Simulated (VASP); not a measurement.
# Hf2ZrS6 in VASP: notebook

Hf2ZrS6 is run at these levels: PBE; tasks: single point.

All numbers are computed with VASP 6.6.1; they aren't measurements. Logs are shortened: lines on timing, memory, paths and dates and some standing lists are left out, and cuts for length are marked.

## (1) The cell of the first run

It takes space group R-3 (No. 148, trigonal). The conventional cell has a = 6.262 Å, b = 6.262 Å, c = 17.479 Å, α = 90.00°, β = 90.00°, γ = 120.00°. Zr (site symmetry -3) has 6 S at 2.54 Å within 3.4 Å. Hf (site symmetry 3) has 6 S at 2.54 Å within 3.4 Å. S (site symmetry 1) has 2 Hf at 2.54 Å and 1 Zr at 2.54 Å within 3.4 Å.

## (2) Single point, PBE

Input file INCAR:

```
SYSTEM = Hf2ZrS6
ALGO = Normal
EDIFF = 1E-6
ENCUT = 520
GGA = PE
ISIF = 2
ISMEAR = 0
LASPH = .TRUE.
LCHARG = .TRUE.
LELF = .TRUE.
LREAL = .FALSE.
LVHAR = .TRUE.
LWAVE = .FALSE.
NBANDS = 44
NELM = 60
PREC = Accurate
SIGMA = 0.1
```

Input file KPOINTS:

```
k-points
0
G
  3 3 3
  0 0 0
```

Input file POSCAR:

```
Hf2ZrS6
1.0
    3.1309047800      1.8076287200      5.8262429600
   -3.1309047800      1.8076287200      5.8262429600
    0.0000000000     -3.6152574300      5.8262429600
Zr Hf S
1 2 6
Direct
    0.5000000000      0.5000000000      0.5000000000
    0.8333333300      0.8333333300      0.8333333300
    0.1666666700      0.1666666700      0.1666666700
    0.4169333300      0.0836000000      0.7502666700
    0.0836000000      0.7502666700      0.4169333300
    0.7502666700      0.4169333300      0.0836000000
    0.2497333300      0.5830666700      0.9164000000
    0.9164000000      0.2497333300      0.5830666700
    0.5830666700      0.9164000000      0.2497333300
```

Potentials or basis: VASP PAW PBE potentials, release 64 (Zr_sv, Hf_pv, S).

Started as:

```console
$ cat potpaw_PBE.64/Zr_sv/POTCAR potpaw_PBE.64/Hf_pv/POTCAR potpaw_PBE.64/S/POTCAR > POTCAR
$ mpirun -np 1 vasp_std > vasp.out
```

OUTCAR:

```text
SYSTEM = Hf2ZrS6
   EDIFF = 1E-6
   ENCUT = 520
   GGA = PE
   ISIF = 2
   ISMEAR = 0
   LASPH = .TRUE.
   LREAL = .FALSE.
   NELM = 60
   PREC = Accurate

 ion  position               nearest neighbor table
   1  0.500  0.500  0.500-   6 2.54   7 2.54   4 2.54   9 2.54   8 2.54   5 2.54   3 3.62   2 3.62
                             3 3.62   3 3.62   2 3.62   2 3.62
   2  0.833  0.833  0.833-   5 2.54   6 2.54   4 2.54   9 2.54   8 2.54   7 2.54   1 3.62   3 3.62
                             1 3.62   1 3.62   3 3.62   3 3.62
   3  0.167  0.167  0.167-   8 2.54   7 2.54   9 2.54   4 2.54   5 2.54   6 2.54   1 3.62   2 3.62
                             1 3.62   1 3.62   2 3.62   2 3.62
   4  0.417  0.084  0.750-   2 2.54   1 2.54   3 2.54
   5  0.084  0.750  0.417-   2 2.54   1 2.54   3 2.54
   6  0.750  0.417  0.084-   2 2.54   1 2.54   3 2.54
   7  0.250  0.583  0.916-   3 2.54   1 2.54   2 2.54
   8  0.916  0.250  0.583-   3 2.54   1 2.54   2 2.54
   9  0.583  0.916  0.250-   3 2.54   1 2.54   2 2.54

  LATTYP: Found a trigonal (rhomboedric) cell.
 ALAT       =     6.8567626005
 COS(alpha) =     0.5830043848

  Lattice vectors:

 A1 = (   3.1309047800,   1.8076287200,   5.8262429600)
 A2 = (  -3.1309047800,   1.8076287200,   5.8262429600)
 A3 = (   0.0000000000,  -3.6152574300,   5.8262429600)

Analysis of symmetry for initial positions (statically):
=====================================================================
 Subroutine PRICEL returns:
 Original cell was already a primitive cell.

 Routine SETGRP: Setting up the symmetry group for a
 trigonal (rhombohedral) supercell.

 Subroutine GETGRP returns: Found  6 space group operations
 (whereof  6 operations were pure point group operations)
 out of a pool of 12 trial point group operations.

The static configuration has the point symmetry S_6 .

Analysis of symmetry for dynamics (positions and initial velocities):
=====================================================================
 Subroutine PRICEL returns:
 Original cell was already a primitive cell.

 Routine SETGRP: Setting up the symmetry group for a
 trigonal (rhombohedral) supercell.

 Subroutine GETGRP returns: Found  6 space group operations
 (whereof  6 operations were pure point group operations)
 out of a pool of 12 trial point group operations.

The dynamic configuration has the point symmetry S_6 .

 Subroutine INISYM returns: Found  6 space group operations
 (whereof  6 operations are pure point group operations),
 and found     1 'primitive' translations

----------------------------------------------------------------------------------------

                                     Primitive cell

  volume of cell :     197.8422

  direct lattice vectors                    reciprocal lattice vectors
     3.130904780  1.807628720  5.826242960     0.159698245  0.092201825  0.057212398
    -3.130904780  1.807628720  5.826242960    -0.159698245  0.092201825  0.057212398
     0.000000000 -3.615257430  5.826242960     0.000000000 -0.184403650  0.057212398

  length of vectors
     6.856762601  6.856762601  6.856762597     0.193075023  0.193075023  0.193075024

  position of ions in fractional coordinates (direct lattice)
     0.500000000  0.500000000  0.500000000
     0.833333330  0.833333330  0.833333330
     0.166666670  0.166666670  0.166666670
     0.416933330  0.083600000  0.750266670
     0.083600000  0.750266670  0.416933330
     0.750266670  0.416933330  0.083600000
     0.249733330  0.583066670  0.916400000
     0.916400000  0.249733330  0.583066670
     0.583066670  0.916400000  0.249733330

  ion indices of the primitive-cell ions
   primitive index   ion index
                 1           1
                 2           2
                 3           3
                 4           4
                 5           5
                 6           6
                 7           7
                 8           8
                 9           9

----------------------------------------------------------------------------------------

 KPOINTS: k-points

Automatic generation of k-mesh.
 Grid dimensions read from file:
 generate k-points for:    3    3    3

 Generating k-lattice:

  Cartesian coordinates                     Fractional coordinates (reciprocal lattice)
     0.053232748  0.030733942  0.019070799     0.333333333  0.000000000  0.000000000
    -0.053232748  0.030733942  0.019070799     0.000000000  0.333333333  0.000000000
     0.000000000 -0.061467883  0.019070799     0.000000000  0.000000000  0.333333333

  Length of vectors
     0.064358341  0.064358341  0.064358341

  Shift w.r.t. Gamma in fractional coordinates (k-lattice)
     0.000000000  0.000000000  0.000000000

 Subroutine IBZKPT returns following result:
 ===========================================

 Found      6 irreducible k-points:

 Following reciprocal coordinates:
            Coordinates               Weight
  0.000000  0.000000  0.000000      1.000000
[... 49 lines left out ...]
   LHFCALC =     F    Hartree Fock is set to
   AEXX    =    0.0000 exact exchange contribution
   IVDW    =     0    specifies the selected vdW correction
   LEPSILON=     F    determine dielectric tensor
   LRPA    =     F    only Hartree local field effects (RPA)
 non-spin polarized calculation
 Gauss-broadening in eV      SIGMA  =   0.10
  energy-cutoff  :      520.00
  volume of cell :      197.84
 maximum number of plane-waves:      5336
 NGX is ok and might be reduce to    54

 number of electron      68.0000000 magnetization

 Free energy of the ion-electron system (eV)
  ---------------------------------------------------
  ext. energy  EPLUGINS =         0.00000000
  ---------------------------------------------------
  free energy    TOTEN  =       -67.11736645 eV

  energy without entropy =      -67.11736645  energy(sigma->0) =      -67.11736645

 E-fermi :   4.6092     XC(G=0):  -9.7443

 val. band max:        4.0106903377   @ k =   0.0000   0.0000   0.0000
 cond. band min:       5.1065624011   @ k =  -0.3333   0.3333   0.0000
 fundamental gap:      1.0958720634
 Fermi energy:         4.6092130680

 k-point     1 :       0.0000    0.0000    0.0000
  band No.  band energies     occupation
      1     -44.9489      2.00000
      2     -26.7900      2.00000
      3     -26.7900      2.00000
      4     -26.7526      2.00000
      5     -26.7228      2.00000
      6     -26.6993      2.00000
[... 36 lines left out ...]
     43       7.3597      0.00000
     44       9.1052      0.00000

 k-point     2 :       0.3333    0.0000    0.0000
  band No.  band energies     occupation
      1     -44.9490      2.00000
      2     -26.7976      2.00000
      3     -26.7754      2.00000
      4     -26.7462      2.00000
      5     -26.7291      2.00000
      6     -26.7136      2.00000
[... 36 lines left out ...]
     43       7.9895      0.00000
     44       8.8806      0.00000

 k-point     3 :       0.3333    0.3333    0.0000
  band No.  band energies     occupation
      1     -44.9489      2.00000
      2     -26.7976      2.00000
      3     -26.7754      2.00000
      4     -26.7463      2.00000
      5     -26.7291      2.00000
      6     -26.7136      2.00000
[... 36 lines left out ...]
     43       7.9849      0.00000
     44       8.8676      0.00000

 k-point     4 :      -0.3333    0.3333    0.0000
  band No.  band energies     occupation
      1     -44.9490      2.00000
      2     -26.8021      2.00000
      3     -26.7468      2.00000
      4     -26.7468      2.00000
      5     -26.7363      2.00000
      6     -26.7362      2.00000
[... 36 lines left out ...]
     43       7.9332      0.00000
     44       9.1600      0.00000

 k-point     5 :       0.3333    0.3333    0.3333
  band No.  band energies     occupation
      1     -44.9489      2.00000
      2     -26.7900      2.00000
      3     -26.7900      2.00000
      4     -26.7527      2.00000
      5     -26.7228      2.00000
      6     -26.6993      2.00000
[... 36 lines left out ...]
     43       7.5814      0.00000
     44       9.2389      0.00000

 k-point     6 :      -0.3333    0.3333    0.3333
  band No.  band energies     occupation
      1     -44.9490      2.00000
      2     -26.7976      2.00000
      3     -26.7754      2.00000
      4     -26.7464      2.00000
      5     -26.7291      2.00000
      6     -26.7136      2.00000
[... 36 lines left out ...]
     43       8.0510      0.00000
     44       8.7093      0.00000

------------------------ aborting loop because EDIFF is reached ----------------------------------------

  FORCE on cell =-STRESS in cart. coord.  units (eV):
  Direction    XX          YY          ZZ          XY          YZ          ZX
  --------------------------------------------------------------------------------------
  -------------------------------------------------------------------------------------
  Total        3.1943879      3.1943878      3.1960181      0.0000000      0.0000000      0.0000000
  in kB       25.8689794     25.8689793     25.8821814      0.0000001      0.0000000      0.0000000
  external PRESSURE =      25.8733800 kB  Pullay stress =       0.0000000 kB

 VOLUME and BASIS-vectors are now :
 -----------------------------------------------------------------------------
  energy-cutoff  :      520.00
  volume of cell :      197.84
      direct lattice vectors                 reciprocal lattice vectors
     3.130904780  1.807628720  5.826242960     0.159698245  0.092201825  0.057212398
    -3.130904780  1.807628720  5.826242960    -0.159698245  0.092201825  0.057212398
     0.000000000 -3.615257430  5.826242960     0.000000000 -0.184403650  0.057212398

 POSITION                                       TOTAL-FORCE (eV/Angst)
 -----------------------------------------------------------------------------------
      0.00000      0.00000      8.73936         0.000000      0.000000      0.000000
      0.00000      0.00000     14.56561         0.000000     -0.000000     -0.000518
      0.00000      0.00000      2.91312         0.000000      0.000000      0.000518
      1.04363     -1.80763      7.28746         0.101932     -0.175990     -0.045764
     -2.08727      0.00000      7.28746        -0.203378     -0.000281     -0.045764
      1.04363      1.80763      7.28746         0.101446      0.176271     -0.045764
     -1.04363     -1.80763     10.19126        -0.101446     -0.176271      0.045764
      2.08727     -0.00000     10.19126         0.203378      0.000281      0.045764
     -1.04363      1.80763     10.19126        -0.101932      0.175990      0.045764
 -----------------------------------------------------------------------------------
    total drift:                                0.000000     -0.000000     -0.000000

  FREE ENERGIE OF THE ION-ELECTRON SYSTEM (eV)
  ---------------------------------------------------
  free  energy   TOTEN  =       -67.1173664540 eV

  energy  without entropy=      -67.1173664540  energy(sigma->0) =      -67.11736645
```

It took 2.3 min on 1 thread of Intel Xeon Platinum 8488C (Sapphire Rapids), shared host; peak memory 0.4 GiB.

Results:

| Property | Result |
| --- | --- |
| Free energy | -67.1174 eV |
| Pressure | 2.6 GPa |
| Largest force | 0.208 eV/Å |
| Band gap on the k mesh | 1.10 eV (least direct gap 1.59 eV) |

Forces in eV/Å, atoms in the order of the input:
```
Zr   0.000  0.000  0.000
Hf   0.000  0.000 -0.001
Hf   0.000  0.000  0.001
S    0.102 -0.176 -0.046
S   -0.203  0.000 -0.046
S    0.101  0.176 -0.046
S   -0.101 -0.176  0.046
S    0.203  0.000  0.046
S   -0.102  0.176  0.046
```

Caveat: spin-orbit coupling is left out, which moves the levels of the heavy elements. A k mesh can miss the band edges.

## (3) Single point, PBE

This run uses another cell than the first one, of 26.43 Å³/atom.

Input file INCAR:

```
SYSTEM = Hf2ZrS6
PREC = Accurate ; ENCUT = 520
EDIFF = 1E-7 ; ISMEAR = 0
SIGMA = 0.1 ; LREAL = .False.
LASPH = .True. ; NELM = 80
ALGO = Normal ; ISIF = 2
LWAVE = .False. ; LCHARG = .False.
GGA = PE ; NBANDS = 44
```

Input file KPOINTS:

```
Automatic mesh
0
Gamma
  4 4 4
  0 0 0
```

Input file POSCAR:

```
Hf2ZrS6
1.0
   -3.1721361570      5.4943009925     -0.0000000016
   -6.3442723140      0.0000000000      0.0000000000
   -3.1721361570      1.8314336661      6.8246966552
Zr Hf S
1 2 6
Direct
    0.5000000000      0.5000000000      0.5000000000
    0.1666668707      0.1666668707      0.4999993879
    0.8333331293      0.8333331293      0.5000006121
    0.2350112583      0.5706814263      0.2879579098
    0.5706814263      0.9063494056      0.2879579098
    0.9063494056      0.2350112583      0.2879579098
    0.0936505944      0.7649887417      0.7120420902
    0.4293185737      0.0936505944      0.7120420902
    0.7649887417      0.4293185737      0.7120420902
```

Potentials or basis: VASP PAW PBE potentials, release 64 (Zr_sv, Hf_pv, S).

Started as:

```console
$ cat potpaw_PBE.64/Zr_sv/POTCAR potpaw_PBE.64/Hf_pv/POTCAR potpaw_PBE.64/S/POTCAR > POTCAR
$ mpirun -np 1 vasp_std > vasp.out
```

It took 3.8 min on 1 thread of Intel Xeon Platinum 8488C (Sapphire Rapids), shared host; peak memory 0.44 GiB.

Results (log left out):

* Free energy: -67.3020 eV
* Pressure: -0.3 GPa
* Largest force: 0.053 eV/Å
* Band gap on the k mesh: 1.21 eV (least direct gap 1.67 eV)

Forces on the atoms (eV/Å):
```
Zr   0.000  0.000  0.000
Hf   0.000  0.000  0.000
Hf   0.000  0.000  0.000
S    0.017 -0.030  0.041
S   -0.035  0.000  0.041
S    0.017  0.030  0.041
S   -0.017 -0.030 -0.041
S    0.035  0.000 -0.041
S   -0.017  0.030 -0.041
```

Stress tensor (GPa, compression positive):
```
-0.37  0.00  0.00
 0.00 -0.37  0.00
 0.00  0.00 -0.27
```

Levels at points of the mesh, in eV from the valence-band top:
| k point | band 32 | band 33 | band 34 | band 35 | band 36 | band 37 |
| --- | --- | --- | --- | --- | --- | --- |
| (0.00, 0.00, 0.00) | -0.45 | 0.00 | 0.00 | 1.91 | 1.91 | 2.32 |
| (0.50, 0.00, 0.00) | -0.99 | -0.49 | -0.46 | 1.21 | 2.13 | 2.41 |
| (0.50, 0.50, 0.00) | -1.03 | -0.56 | -0.53 | 1.30 | 2.17 | 2.37 |
| (0.00, 0.00, 0.50) | -1.16 | -0.02 | -0.02 | 1.91 | 1.91 | 2.36 |

Caveat: spin-orbit coupling is left out, which moves the levels of the heavy elements; this functional lacks dispersion, which binds layers or chains, so the pressure and a relaxed spacing across them are unreliable. A k mesh can miss the band edges.

## (4) Single point, PBE

This run uses another cell than the first one, of 27.24 Å³/atom.

Input file INCAR:

```
SYSTEM = Hf2ZrS6
ALGO = Normal
EDIFF = 1E-7
ENCUT = 520
GGA = PE
ISIF = 2
ISMEAR = 0
LASPH = .TRUE.
LCHARG = .FALSE.
LREAL = .FALSE.
LWAVE = .FALSE.
NBANDS = 44
NELM = 80
PREC = Accurate
SIGMA = 0.1
```

Input file KPOINTS:

```
k-points
0
G
  4 4 4
  0 0 0
```

Input file POSCAR:

```
Hf2ZrS6
1.0
   -3.1728031649      5.4952821021      0.0114892297
   -6.3451967089      0.0001838041     -0.0025406959
   -3.1712765561      1.8450335975      7.0329884689
Zr Hf S
1 2 6
Direct
    0.5001865298      0.5002755668      0.4991212343
    0.1664608477      0.1664330444      0.5004633689
    0.8331804842      0.8331502258      0.5003728504
    0.2337725713      0.5678993639      0.2943689792
    0.5697007059      0.9037441742      0.2943351987
    0.9056649261      0.2319597666      0.2943948787
    0.0951069014      0.7673409919      0.7056918619
    0.4303266178      0.0969284580      0.7056202249
    0.7656004158      0.4322684084      0.7056314028
```

Started as:

```console
$ cat potpaw_PBE.64/Zr_sv/POTCAR potpaw_PBE.64/Hf_pv/POTCAR potpaw_PBE.64/S/POTCAR > POTCAR
$ mpirun -np 1 vasp_std > vasp.out
```

It took 7.1 min on 1 thread of Intel Xeon Platinum 8488C (Sapphire Rapids), shared host; peak memory 0.58 GiB.

Results (log left out):

- Free energy: -67.3010 eV
- Pressure: -0.3 GPa
- Largest force: 0.051 eV/Å
- Band gap on the k mesh: 1.22 eV (least direct gap 1.68 eV)

Forces in eV/Å, atoms in the order of the input:
```
Zr  -0.002  0.005  0.006
Hf  -0.004  0.001 -0.003
Hf  -0.002 -0.001 -0.002
S    0.023 -0.035  0.024
S   -0.041 -0.002  0.026
S    0.022  0.031  0.024
S   -0.022 -0.038 -0.026
S    0.043  0.002 -0.024
S   -0.017  0.037 -0.025
```

Stress tensor (GPa, compression positive):
```
-0.34  0.00  0.00
 0.00 -0.34  0.01
 0.00  0.01 -0.22
```

Levels at points of the mesh, in eV from the valence-band top:
```
           k point  band 30  band 31  band 32  band 33  band 34  band 35  band 36  band 37  band 38  band 39
(0.00, 0.00, 0.00)    -1.75    -1.59    -0.52     0.00     0.00     1.92     1.92     2.32     2.80     2.86
(0.50, 0.00, 0.00)    -1.49    -1.09    -0.99    -0.50    -0.46     1.22     2.14     2.42     2.45     2.78
(0.00, 0.50, 0.00)    -1.49    -1.09    -0.99    -0.49    -0.46     1.22     2.14     2.42     2.45     2.78
(0.50, 0.50, 0.00)    -1.50    -1.31    -1.02    -0.55    -0.52     1.30     2.17     2.38     2.46     2.70
(0.00, 0.00, 0.50)    -1.71    -1.55    -1.09    -0.01    -0.01     1.91     1.91     2.36     2.78     3.02
(0.50, 0.00, 0.50)    -1.50    -1.31    -1.02    -0.55    -0.51     1.30     2.17     2.38     2.46     2.70
(0.00, 0.50, 0.50)    -1.50    -1.32    -1.02    -0.55    -0.52     1.30     2.17     2.38     2.46     2.70
(0.50, 0.50, 0.50)    -1.49    -1.09    -0.99    -0.49    -0.46     1.22     2.14     2.42     2.45     2.78
```

Caveat: spin-orbit coupling is left out, which moves the levels of the heavy elements. A k mesh can miss the band edges.

## (5) The runs side by side

| cell | k mesh | gap on the mesh (eV) | pressure (GPa) | largest force (eV/Å) |
| --- | --- | --- | --- | --- |
| a = 6.857 Å, angles 54.3°, 9 atoms, atomic positions A | 3 × 3 × 3 | 1.10 | 2.6 | 0.21 |
| a = 6.344, b = 6.344, c = 7.746 Å, angles 65.8, 65.8, 60.0°, 9 atoms, atomic positions B | 4 × 4 × 4 | 1.21 | -0.3 | 0.05 |
| a = 6.345, b = 6.345, c = 7.932 Å, angles 66.5, 66.2, 60.0°, 9 atoms, atomic positions C | 4 × 4 × 4 | 1.22 | -0.3 | 0.05 |

Alike in all rows: task single point; level PBE; potentials or basis VASP PAW PBE potentials, release 64 (Zr_sv, Hf_pv, S); no spin polarisation; cutoff (eV) 520; smearing gaussian 0.1 eV.

Caveats: spin-orbit coupling is left out, which moves the levels of the heavy elements; this functional lacks dispersion, which binds layers or chains, so the pressure and a relaxed spacing across them are unreliable (at least some runs).

Total energies depend on the potentials used, so only differences within one code and one set of settings carry meaning.
